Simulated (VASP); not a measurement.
The system is BiAs (zincblende type).

```
CELL_PARAMETERS angstrom
0.00000 3.35285 3.35285
3.35285 0.00000 3.35285
3.35285 3.35285 0.00000
ATOMIC_POSITIONS crystal
Bi 0.00000 0.00000 0.00000
As 0.25000 0.25000 0.25000
```

Base run:

```yaml
Program: VASP 6.6.1
Functional: PBEsol
Potentials_or_basis: VASP PAW PBE potentials, release 64 (Bi_d, As)
Cutoff: 400 eV
k_mesh: 10 × 10 × 10
Occupations: fermi-dirac, width 0.03 eV
Spin: no spin polarisation
```

Its results: band gap on the k mesh zero (bands 10 and 11 overlap by 0.78 eV); pressure -1.8 GPa.

Q: The run is repeated on the same cell with these changes: functional from PBEsol to PBE. What comes out?

A: Band gap on the k mesh zero (bands 10 and 11 overlap by 0.74 eV); pressure 0.0 GPa.

PBE binds less tightly than PBEsol, so the same cell stands under more pressure.

Caveats: spin-orbit coupling is left out, which moves the levels of the heavy elements; the PAW data sets were made with another functional, which shifts forces and pressure a little (at least some runs).

Timing: of two timed runs behind this (inputs of 2 atoms), the shorter needed 24 s of wall time and the longer 32 s, on one MPI rank of Intel Xeon 8481C. Launch command: `mpirun -np 1 vasp_std > vasp.out`. The hosts were shared, so the times are rough.
